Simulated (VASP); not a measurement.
The system is Re.

```
CELL_PARAMETERS angstrom
-1.55709 1.55709 1.55709
1.55709 -1.55709 1.55709
1.55709 1.55709 -1.55709
ATOMIC_POSITIONS crystal
Re 0.00000 0.00000 0.00000
```

This isn't the form of Re at room conditions, which is hcp.

Base run:

- Program: VASP 6.6.1
- Functional: PBE
- Potentials or basis: VASP PAW PBE potentials, release 64 (Re)
- Cutoff: 600 eV
- k mesh: 8 × 8 × 8
- Occupations: fermi-dirac, width 0.05 eV
- Spin: no spin polarisation

Its results: band gap on the k mesh zero (an odd number of electrons rules out a gap without spin polarisation); pressure -0.8 GPa.

The run is repeated on the same cell with these changes: k mesh from 8 × 8 × 8 to 4 × 4 × 4. What comes out?

Band gap on the k mesh zero (an odd number of electrons rules out a gap without spin polarisation); pressure 4.9 GPa.

Caveats: some runs use coarse meshes; spin-orbit coupling is left out, which moves the levels of the heavy elements.

Timing: of two timed runs behind this (PBE single point), the shorter took 3.2 s of wall time and the longer 6 s, on one MPI rank of Intel Xeon 8481C. Launch command: `mpirun -np 1 vasp_std > vasp.out`. The hosts were shared, so the times are rough.
